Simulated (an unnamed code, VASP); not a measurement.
## Two plane-wave programs on HfS2

The input INCAR:

```
SYSTEM = HfS2
PREC = Accurate
ENCUT = 400
EDIFF = 1E-6
ISMEAR = 0
SIGMA = 0.04
LREAL = .FALSE.
LASPH = .TRUE.
NELM = 120
ALGO = Normal
ISIF = 2
LWAVE = .FALSE.
LCHARG = .FALSE.
LDIPOL = .TRUE.
IDIPOL = 3
DIPOL = 0.5 0.5 0.385
GGA = CA
NBANDS = 18
GGA_COMPAT = .FALSE.
NELMDL = -8
```

File KPOINTS:

```
regular mesh
0
G
  12 12 1
  0 0 0
```

The input POSCAR:

```
HfS2
1.0
    3.5390006607      0.0000000000      0.0000000000
   -1.7695003304      3.0648644762      0.0000000000
    0.0000000000      0.0000000000     23.3400000000
S Hf
2 1
Direct
    0.3333333333      0.6666666667      0.3229626380
    0.6666666667      0.3333333333      0.4473379668
    0.0000000000      0.0000000000      0.3850823260
```

Input for the unnamed code:

```yaml
crystal:
  lattice:
    - [3.5390006607, 0.0, 0.0]
    - [-1.7695003304, 3.0648644762, 0.0]
    - [0.0, 0.0, 23.34]
  atoms:
    - { symbol: S, position: [0.3333333333, 0.6666666667, 0.322962638] }
    - { symbol: Hf, position: [0.0, 0.0, 0.385082326] }
    - { symbol: S, position: [0.6666666667, 0.3333333333, 0.4473379668] }
basis:
  ecutwfc: 420
kpoints:
  mp_grid: { grid: [12, 12, 1] }
hamiltonian:
  xc: lda
  pseudopotentials: { kind: paw, paw: { folder: soft_1 } }
scf:
  occupations: { method: gaussian, width: 0.04 }
  n_extra_bands: 7
  max_iter: 160
output:
  forces: true
  eigenvalues: true
  write_density: true
  write_potential: true
  elf: true
  volumetric_format: npy
efield:
  axis: 3
  dipole_correction: true
```

Alike in both runs: task single point; functional LDA; k mesh 12 × 12 × 1; occupations gaussian, width 0.04 eV; no spin polarisation.

```csv
,VASP,unnamed code
version,VASP 6.6.1,unnamed code
potentials or method,"VASP PAW LDA potentials, release 64 (S, Hf_pv), cutoff 400 eV","scalar-relativistic, plane waves, PAW"
valence electrons in the cell,22,38
```

The unnamed code gave:

| Quantity | Value |
| --- | --- |
| gap on the k mesh at the Fermi level (eV) | 0.88 |
| least direct gap on the mesh (eV) | 1.84 |
| rms of the force components (eV/Å) | 0.016 |

Problem. Which values does VASP return?

Solution. gap on the k mesh at the Fermi level (eV): 0.90; least direct gap on the mesh (eV): 1.87; rms of the force components (eV/Å): 0.028.

The unnamed code warns that its potentials were made for another functional, while VASP's fit it. LDA's correlation is that of Perdew and Zunger in VASP and of Perdew and Wang (1992) in the unnamed code. VASP's potentials hold 22 valence electrons a cell and the unnamed code's 38, so a difference there can come from the potentials and not from the codes. The unnamed code's warnings: xc potential rough in thin density.

Spin-orbit coupling is off throughout.

How long it took:

|  | unnamed code | VASP |
| --- | --- | --- |
| wall time | 6.7 s | not given |
| run on | 2 threads | 1 core |
| processor | Arm Neoverse V2 | AMD EPYC 7R43 (Zen 3) |
| launch command | `dft run input.yaml --threads 2 --pin off --max-ram 5120MiB --backend cpu --events-out ev --progress --plain --runs-dir out` | `mpirun -np 1 vasp_std > vasp.out` |

Each time is that of a single run on a host shared with other jobs, which can slow it. A time includes anything else that the run computed. The unnamed code was a development build.
